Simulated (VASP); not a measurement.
Here is a VASP 6.6.1 calculation.

INCAR

```
PREC = Accurate ; ENCUT = 500
EDIFF = 1E-6 ; ISMEAR = -1
SIGMA = 0.1 ; LREAL = F
LASPH = T ; NELM = 120
ALGO = Normal ; ISIF = 2
LWAVE = F ; LCHARG = F
GGA = PE ; NBANDS = 19
GGA_COMPAT = F
```

Contents of KPOINTS:

```
regular mesh
0
Gamma
  8 8 4
```

POSCAR

```
Cr
1.0
   -1.4250000000      1.4250000000      1.4250000000
    1.4250000000     -1.4250000000      1.4250000000
    2.8500000000      2.8500000000     -2.8500000000
Cr
2
Direct
   -0.0061403509     -0.0061403509     -0.2500000000
    0.0061403509      0.0061403509      0.2500000000
```

Potentials or basis: VASP PAW PBE potentials, release 64 (Cr_pv).

Launch:

```sh
$ cat potpaw_PBE.64/Cr_pv/POTCAR > POTCAR
$ mpirun -np 1 vasp_std > vasp.out
```

Q: Predict the largest force.

A: 0.085 eV/Å.

Q: Predict the pressure.

A: -0.5 GPa.

Q: What does it give for the band gap on the k mesh?

A: Zero (band 12 reaches 12.06 eV, above the bottom of band 13 at 10.46 eV).

Forces on the atoms (eV/Å):
```
Cr   0.000  0.000  0.085
Cr   0.000  0.000 -0.085
```

Caveat: the k points lie up to 0.39 Å⁻¹ apart; the run has no spin polarisation. Spin polarisation is off, so any magnetic state and its effect on volume and gap are missing.

Run time: the PBE single point behind this (2 atoms in its input) took 18 s of wall time on one MPI rank of Intel Xeon Platinum 8488C (Sapphire Rapids). The host was shared with other jobs.
